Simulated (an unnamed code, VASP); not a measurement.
Two plane-wave programs on Zr5TiN6

```
CELL_PARAMETERS angstrom
3.15507 0.00000 0.00000
-1.57754 2.73237 0.00000
0.00000 0.00000 16.31788
ATOMIC_POSITIONS crystal
Zr 0.33333 0.66667 0.66103
Zr 0.33333 0.66667 0.00000
Zr 0.33333 0.66667 0.33897
Zr 0.66667 0.33333 0.83054
Zr 0.66667 0.33333 0.16946
Ti 0.66667 0.33333 0.50000
N 0.00000 0.00000 0.57721
N 0.00000 0.00000 0.91544
N 0.00000 0.00000 0.25388
N 0.00000 0.00000 0.74612
N 0.00000 0.00000 0.08456
N 0.00000 0.00000 0.42279
```

Alike in both runs: functional PBE; k mesh 12 × 12 × 4; occupations gaussian, width 0.1 eV; no spin polarisation.

The unnamed code relaxed the structure, and its values are those at the end. VASP's run is a single point on that final structure, the one shown.

|  | VASP | unnamed code |
| --- | --- | --- |
| version | VASP 6.6.1 | unnamed code |
| potentials or method | VASP PAW PBE potentials, release 64 (Zr_sv, Ti_sv, N), cutoff 520 eV | scalar-relativistic, plane waves, PAW |
| valence electrons in the cell | 102 | 102 |

The unnamed code gave:

| Property | Result |
| --- | --- |
| gap on the k mesh at the Fermi level (eV) | none |
| pressure (GPa) | 0.0 |
| rms of the force components (eV/Å) | 0.001 |

Question: What did VASP give for the same quantities?

Answer: gap on the k mesh at the Fermi level (eV): none; pressure (GPa): 0.3; rms of the force components (eV/Å): 0.004.

A gap of «none» marks a metal or a gap that the smearing closes. With one functional, cell and mesh, what is left measures potentials, basis and numerics.

Run times:

- unnamed code: 40 s of wall time on 4 threads of an Intel Xeon at 2.6 GHz (Ice Lake), started by `dft run input.yaml --threads 4 --pin off --max-ram 8192MiB --backend cpu --events-out ev --progress --plain --runs-dir out`.

Each run was timed once on a host shared with other jobs, which can slow it. The unnamed code's time covers its whole relaxation, of 4 steps. The unnamed code was a development build.
